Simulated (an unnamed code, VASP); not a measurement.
# KCl in VASP and in the unnamed code

```xyz
2
Lattice="0.0000 3.0391 3.0391 3.0391 0.0000 3.0391 3.0391 3.0391 0.0000" Properties=species:S:1:pos:R:3 pbc="T T T"
K     0.0000    0.0000    0.0000
Cl    3.0391    3.0391    3.0391
```

Alike in both runs: functional LDA; k mesh 6 × 6 × 6; occupations gaussian, width 0.02 eV; no spin polarisation.

The unnamed code relaxed the structure, and its values are those at the end. VASP's run is a single point on that final structure, the one shown.

```csv
,VASP,unnamed code
version,VASP 6.6.1,unnamed code
potentials or method,"VASP PAW LDA potentials, release 64 (K_sv, Cl), cutoff 500 eV","scalar-relativistic, plane waves, PAW"
valence electrons in the cell,16,16
```

|  | VASP | unnamed code | unnamed code less VASP |
| --- | --- | --- | --- |
| gap on the k mesh at the Fermi level (eV) | 5.11 | 5.11 | -0.002 |
| least direct gap on the mesh (eV) | 5.11 | 5.11 | -0.002 |
| pressure (GPa) | 0.1 | 0.0 | -0.08 |

LDA's correlation is that of Perdew and Zunger in VASP and of Perdew and Wang (1992) in the unnamed code.

Run times:

|  | VASP | unnamed code |
| --- | --- | --- |
| wall time | not given | 1.1 s |
| run on | 1 core | 4 threads |
| processor | Intel Xeon 8259CL | Intel Xeon 6975P-C (Granite Rapids) |
| launch command | `mpirun -np 1 vasp_std > vasp.out` | `dft run input.yaml --threads 4 --pin off --max-ram 10240MiB --backend cpu --events-out ev --progress --plain --runs-dir out` |

Each run was timed once on a shared host, so it is rough. The unnamed code's time covers its whole relaxation, of 5 steps. The unnamed code was a development build. These times show the scale of the cost.
